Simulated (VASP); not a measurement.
Here is a VASP 6.6.1 calculation.

INCAR

```
SYSTEM = Rb
PREC = Accurate ; ENCUT = 520
EDIFF = 1E-7 ; ISMEAR = -1
SIGMA = 0.1 ; LREAL = .FALSE.
LASPH = .TRUE. ; NELM = 100
ALGO = Normal ; ISIF = 2
LWAVE = .FALSE. ; LCHARG = .FALSE.
GGA = RP ; NBANDS = 26
```

File KPOINTS:

```
regular mesh
0
G
  8 8 2
  0 0 0
```

The input POSCAR:

```
Rb
1.0
    5.1360448713      0.0000000000      0.0000000000
   -2.5680224357      4.4479453335      0.0000000000
    0.0000000000      0.0000000000     16.9503559657
Rb
4
Direct
    0.0000000000      0.0000000000      0.0000000000
    0.0000000000      0.0000000000      0.5000000000
    0.3333333333      0.6666666667      0.2500000000
    0.6666666667      0.3333333333      0.7500000000
```

Potentials or basis: VASP PAW PBE potentials, release 64 (Rb_sv).

The run is started by

```bash
$ cat potpaw_PBE.64/Rb_sv/POTCAR > POTCAR
$ mpirun -np 1 vasp_std > vasp.out
```

(1) Estimate the pressure.

(2) Predict the band gap on the k mesh.

Results:

(1) 0.1 GPa.

(2) zero (bands 18 and 19 overlap by 1.84 eV).

Caveat: the PAW data sets were made with another functional, which shifts forces and pressure a little.

Cost: the RPBE single point behind this (4 atoms in its input) took 1.9 min (wall time) on one MPI rank of Intel Xeon 6975P-C (Granite Rapids). The host was shared with other jobs, which can slow a run.
